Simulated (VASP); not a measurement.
# Eu (Im-3m) in VASP: single point with PBE

Aim: the single point of Eu with PBE.

Everything below comes from runs of VASP 6.6.1. Logs are shortened: lines on timing, memory, paths and dates and some standing lists are left out, and cuts for length are marked.

**1. The cell of the first run**

The structure is cubic, space group Im-3m (No. 229). Conventional cell: a = 4.606 Å, b = 4.606 Å, c = 4.606 Å, α = 90.00°, β = 90.00°, γ = 90.00°. Eu (site symmetry m-3m) has 14 Eu at 3.99 to 4.61 Å within 5.2 Å.

**2. Single point, PBE**

File INCAR:

```
ALGO = All ; EDIFF = 1E-6
ENCUT = 690 ; GGA = PE
GGA_COMPAT = F ; ISEARCH = 1
ISIF = 2 ; ISMEAR = -1
KPAR = 4 ; LASPH = T
LCHARG = F ; LMAXMIX = 6
LREAL = F ; LWAVE = F
NBANDS = 24 ; NELM = 300
PREC = Accurate ; SIGMA = 0.05
```

File KPOINTS:

```
k-points
0
Gamma
  7 7 7
```

File POSCAR:

```
Eu
1.0
    0.0000000000      4.6060000000      0.0000000000
    0.0000000000      0.0000000000      4.6060000000
    4.6060000000      0.0000000000      0.0000000000
Eu
2
Direct
    0.0000000000      0.0000000000      0.0000000000
    0.5000000000      0.5000000000      0.5000000000
```

Potentials or basis: VASP PAW PBE potentials, release 64 (Eu).

On the command line:

```
$ cat potpaw_PBE.64/Eu/POTCAR > POTCAR
$ mpirun -np 4 vasp_std > vasp.out
```

OUTCAR:

```text
EDIFF = 1E-6
   ENCUT = 690
   GGA = PE
   ISIF = 2
   ISMEAR = -1
   LASPH = T
   LREAL = F
   NELM = 300
   PREC = Accurate

 ion  position               nearest neighbor table
   1  0.000  0.000  0.000-
   2  0.500  0.500  0.500-

  LATTYP: Found a simple cubic cell.
 ALAT       =     4.6060000000

  Lattice vectors:

 A1 = (   0.0000000000,   4.6060000000,   0.0000000000)
 A2 = (   0.0000000000,   0.0000000000,   4.6060000000)
 A3 = (   4.6060000000,   0.0000000000,   0.0000000000)

Analysis of symmetry for initial positions (statically):
=====================================================================
 Subroutine PRICEL returns following result:

  LATTYP: Found a body centered cubic cell.
 ALAT       =     4.6060000000

  Lattice vectors:

 A1 = (  -2.3030000000,   2.3030000000,   2.3030000000)
 A2 = (   2.3030000000,  -2.3030000000,   2.3030000000)
 A3 = (   2.3030000000,   2.3030000000,  -2.3030000000)

   2 primitive cells build up your supercell.

 Routine SETGRP: Setting up the symmetry group for a
 simple cubic supercell.

 Subroutine GETGRP returns: Found 48 space group operations
 (whereof 48 operations were pure point group operations)
 out of a pool of 48 trial point group operations.

The static configuration has the point symmetry O_h .

Analysis of symmetry for dynamics (positions and initial velocities):
=====================================================================
 Subroutine PRICEL returns following result:

  LATTYP: Found a body centered cubic cell.
 ALAT       =     4.6060000000

  Lattice vectors:

 A1 = (  -2.3030000000,   2.3030000000,   2.3030000000)
 A2 = (   2.3030000000,  -2.3030000000,   2.3030000000)
 A3 = (   2.3030000000,   2.3030000000,  -2.3030000000)

   2 primitive cells build up your supercell.

 Routine SETGRP: Setting up the symmetry group for a
 simple cubic supercell.

 Subroutine GETGRP returns: Found 48 space group operations
 (whereof 48 operations were pure point group operations)
 out of a pool of 48 trial point group operations.

The dynamic configuration has the point symmetry O_h .

 Subroutine INISYM returns: Found 48 space group operations
 (whereof 48 operations are pure point group operations),
 and found     2 'primitive' translations

----------------------------------------------------------------------------------------

                                     Primitive cell

  volume of cell :      48.8587

  direct lattice vectors                    reciprocal lattice vectors
    -2.303000000  2.303000000  2.303000000     0.000000000  0.217108120  0.217108120
     2.303000000 -2.303000000  2.303000000     0.217108120 -0.000000000  0.217108120
     2.303000000  2.303000000 -2.303000000     0.217108120  0.217108120  0.000000000

  length of vectors
     3.988913010  3.988913010  3.988913010     0.307037248  0.307037248  0.307037248

  position of ions in fractional coordinates (direct lattice)
     0.000000000  0.000000000  0.000000000

  ion indices of the primitive-cell ions
   primitive index   ion index
                 1           1

----------------------------------------------------------------------------------------

 KPOINTS: k-points

Automatic generation of k-mesh.
 Grid dimensions read from file:
 generate k-points for:    7    7    7

 Generating k-lattice:

  Cartesian coordinates                     Fractional coordinates (reciprocal lattice)
     0.000000000  0.031015446  0.000000000     0.142857143  0.000000000  0.000000000
     0.000000000  0.000000000  0.031015446     0.000000000  0.142857143  0.000000000
     0.031015446  0.000000000  0.000000000     0.000000000  0.000000000  0.142857143

  Length of vectors
     0.031015446  0.031015446  0.031015446

  Shift w.r.t. Gamma in fractional coordinates (k-lattice)
     0.000000000  0.000000000  0.000000000

 Subroutine IBZKPT returns following result:
 ===========================================

 Found     20 irreducible k-points:

 Following reciprocal coordinates:
            Coordinates               Weight
  0.000000  0.000000  0.000000      1.000000
  0.142857  0.000000  0.000000      6.000000
  0.285714  0.000000  0.000000      6.000000
  0.428571  0.000000  0.000000      6.000000
  0.142857  0.142857  0.000000     12.000000
  0.285714  0.142857  0.000000     24.000000
[... 12 lines left out ...]
  0.428571  0.428571  0.285714     24.000000
  0.428571  0.428571  0.428571      8.000000
   k-points           NKPTS =     20   k-points in BZ     NKDIM =     20   number of bands    NBANDS=     24
   number of dos      NEDOS =    301   number of ions     NIONS =      2
   total plane-waves  NPLWV =  64000
   dimension x,y,z NGX =    40 NGY =   40 NGZ =   40
   dimension x,y,z NGXF=    80 NGYF=   80 NGZF=   80
   ions per type =               2
   NGX,Y,Z   is equivalent  to a cutoff of  14.44, 14.44, 14.44 a.u.
   NGXF,Y,Z  is equivalent  to a cutoff of  28.87, 28.87, 28.87 a.u.
 SYSTEM =  unknown system
   PREC   = accura    normal or accurate (medium, high low for compatibility)
   ISTART =      0    job   : 0-new  1-cont  2-samecut
   ICHARG =      2    charge: 1-file 2-atom 10-const
   ISPIN  =      1    spin polarized calculation?
   LNONCOLLINEAR =      F non collinear calculations
   LSORBIT =      F    spin-orbit coupling
   LASPH  =      T    aspherical Exc in radial PAW
   ENCUT  =  690.0 eV  50.71 Ry    7.12 a.u.   9.87  9.87  9.87*2*pi/ulx,y,z
   NELM   =    300;   NELMIN=  2; NELMDL= -5     # of ELM steps
   EDIFF  = 0.1E-05   stopping-criterion for ELM
   LREAL  =      F    real-space projection
   EDIFFG = 0.1E-04   stopping-criterion for IOM
   NSW    =      0    number of steps for IOM
   IBRION =     -1    ionic relax: 0-MD 1-quasi-New 2-CG
   NFREE  =      0    steps in history (QN), initial steepest desc. (CG)
   ISIF   =      2    stress and relaxation
   ISYM   =      2    0-nonsym 1-usesym 2-fastsym
   POTIM  = 0.5000    time-step for ionic-motion
   TEBEG  =    0.0;   TEEND  =   0.0 temperature during run
   PSTRESS=    0.0 pullay stress
   NELECT =      34.0000    total number of electrons
   NUPDOWN=      -1.0000    fix difference up-down
   EMIN   =  10.00;   EMAX   =-10.00  energy-range for DOS
   EFERMI =   0.00;   METHOD = LEGACY
   ISMEAR =    -1;   SIGMA  =   0.05  broadening in eV -4-tet -1-fermi 0-gaus
   EFERMI_NEDOS =   21; number of points for ismear=-14 and -15
   IALGO  =     58    algorithm
   IMIX   =      4    mixing-type and parameters
     AMIX     =   0.40;   BMIX     =  1.00
     AMIX_MAG =   1.60;   BMIX_MAG =  1.00
  volume/ion in A,a.u.               =      48.86       329.71
  Fermi-wavevector in a.u.,A,eV,Ry     =   1.151447  2.175919 18.039008  1.325830
  Thomas-Fermi vector in A             =   2.288104
   LORBIT       =      0    0 simple, 1 ext, 2 COOP (PROOUT), +10 PAW based schemes
   GGA     = PE    functional components
   LHFCALC =     F    Hartree Fock is set to
   AEXX    =    0.0000 exact exchange contribution
   IVDW    =     0    specifies the selected vdW correction
   LEPSILON=     F    determine dielectric tensor
   LRPA    =     F    only Hartree local field effects (RPA)
 non-spin polarized calculation
  energy-cutoff  :      690.00
  volume of cell :       97.72
 maximum number of plane-waves:      4043
 NGX is ok and might be reduce to    40

 number of electron      33.9999995 magnetization

 Free energy of the ion-electron system (eV)
  ---------------------------------------------------
  ext. energy  EPLUGINS =         0.00000000
  ---------------------------------------------------
  free energy    TOTEN  =        -8.07646469 eV

  energy without entropy =       -7.59915711  energy(sigma->0) =       -7.83781090

 E-fermi :   1.5205     XC(G=0):  -8.3543

 val. band max:        1.5140336107   @ k =   0.2857   0.0000   0.0000
 cond. band min:       1.5257236636   @ k =   0.1429   0.0000   0.0000
 fundamental gap:      0.0116900530
 Fermi energy:         1.5205260176

 k-point     1 :       0.0000    0.0000    0.0000
  band No.  band energies     occupation
      1     -39.7413      2.00000
      2     -39.7091      2.00000
      3     -18.7316      2.00000
      4     -18.7316      2.00000
      5     -18.7316      2.00000
      6     -18.5359      2.00000
[... 16 lines left out ...]
     23       1.6321      0.19405
     24       1.6672      0.10097

 k-point     2 :       0.1429    0.0000    0.0000
  band No.  band energies     occupation
      1     -39.7395      2.00000
      2     -39.7105      2.00000
      3     -18.7302      2.00000
      4     -18.7215      2.00000
      5     -18.7215      2.00000
      6     -18.5542      2.00000
[... 16 lines left out ...]
     23       1.6278      0.20942
     24       1.6705      0.09472

 k-point     3 :       0.2857    0.0000    0.0000
  band No.  band energies     occupation
      1     -39.7346      2.00000
      2     -39.7146      2.00000
      3     -18.7217      2.00000
      4     -18.6933      2.00000
      5     -18.6933      2.00000
      6     -18.6006      2.00000
[... 16 lines left out ...]
     23       1.6815      0.07680
     24       1.7802      0.01103

 k-point     4 :       0.4286    0.0000    0.0000
  band No.  band energies     occupation
      1     -39.7279      2.00000
      2     -39.7207      2.00000
      3     -18.6978      2.00000
      4     -18.6547      2.00000
      5     -18.6533      2.00000
      6     -18.6533      2.00000
[... 16 lines left out ...]
     23       1.7025      0.05115
     24       1.7359      0.02656

 k-point     5 :       0.1429    0.1429    0.0000
  band No.  band energies     occupation
      1     -39.7379      2.00000
      2     -39.7118      2.00000
      3     -18.7461      2.00000
      4     -18.7123      2.00000
      5     -18.6957      2.00000
      6     -18.5888      2.00000
[... 343 lines left out ...]
 k-point    18 :       0.4286    0.2857    0.2857
  band No.  band energies     occupation
      1     -39.7245      2.00000
      2     -39.7217      2.00000
      3     -18.7549      2.00000
      4     -18.7546      2.00000
      5     -18.6821      2.00000
      6     -18.6281      2.00000
[... 16 lines left out ...]
     23       1.7172      0.03833
     24       1.7431      0.02300

 k-point    19 :       0.4286    0.4286    0.2857
  band No.  band energies     occupation
      1     -39.7232      2.00000
      2     -39.7222      2.00000
      3     -18.7566      2.00000
      4     -18.7525      2.00000
      5     -18.6705      2.00000
      6     -18.6408      2.00000
[... 16 lines left out ...]
     23       1.7254      0.03265
     24       1.7378      0.02556

 k-point    20 :       0.4286    0.4286    0.4286
  band No.  band energies     occupation
      1     -39.7226      2.00000
      2     -39.7222      2.00000
      3     -18.7245      2.00000
      4     -18.6981      2.00000
      5     -18.6981      2.00000
      6     -18.6383      2.00000
[... 16 lines left out ...]
     23       1.7569      0.01752
     24       1.7844      0.01015

------------------------ aborting loop because EDIFF is reached ----------------------------------------

  FORCE on cell =-STRESS in cart. coord.  units (eV):
  Direction    XX          YY          ZZ          XY          YZ          ZX
  --------------------------------------------------------------------------------------
  -------------------------------------------------------------------------------------
  Total       -2.8375635     -2.8375635     -2.8375635      0.0000000     -0.0000000      0.0000000
  in kB      -46.5247849    -46.5247849    -46.5247849      0.0000000     -0.0000000      0.0000000
  external PRESSURE =     -46.5247849 kB  Pullay stress =       0.0000000 kB

 VOLUME and BASIS-vectors are now :
 -----------------------------------------------------------------------------
  energy-cutoff  :      690.00
  volume of cell :       97.72
      direct lattice vectors                 reciprocal lattice vectors
     0.000000000  4.606000000  0.000000000     0.000000000  0.217108120  0.000000000
     0.000000000  0.000000000  4.606000000     0.000000000  0.000000000  0.217108120
     4.606000000  0.000000000  0.000000000     0.217108120  0.000000000  0.000000000

 POSITION                                       TOTAL-FORCE (eV/Angst)
 -----------------------------------------------------------------------------------
      0.00000      0.00000      0.00000        -0.000000      0.000000     -0.000000
      2.30300      2.30300      2.30300         0.000000      0.000000      0.000000
 -----------------------------------------------------------------------------------
    total drift:                               -0.000000      0.000000      0.000000

  FREE ENERGIE OF THE ION-ELECTRON SYSTEM (eV)
  ---------------------------------------------------
  free  energy   TOTEN  =        -8.0764646858 eV

  energy  without entropy=       -7.5991123791  energy(sigma->0) =       -7.83778853
```

It took 5.5 min on 4 MPI ranks of AMD EPYC 7R43 (Zen 3), shared host; peak memory 0.29 GiB.

Results:

```yaml
Free_energy: -8.0765 eV
Pressure: -4.7 GPa
Band_gap_on_the_k_mesh: zero (bands 17 and 18 overlap by 0.04 eV)
```

Caveat: the cell stands under tension; spin-orbit coupling is left out, which moves the levels of the heavy elements; semilocal functionals describe open f shells poorly, which spoils levels, moments and volumes.
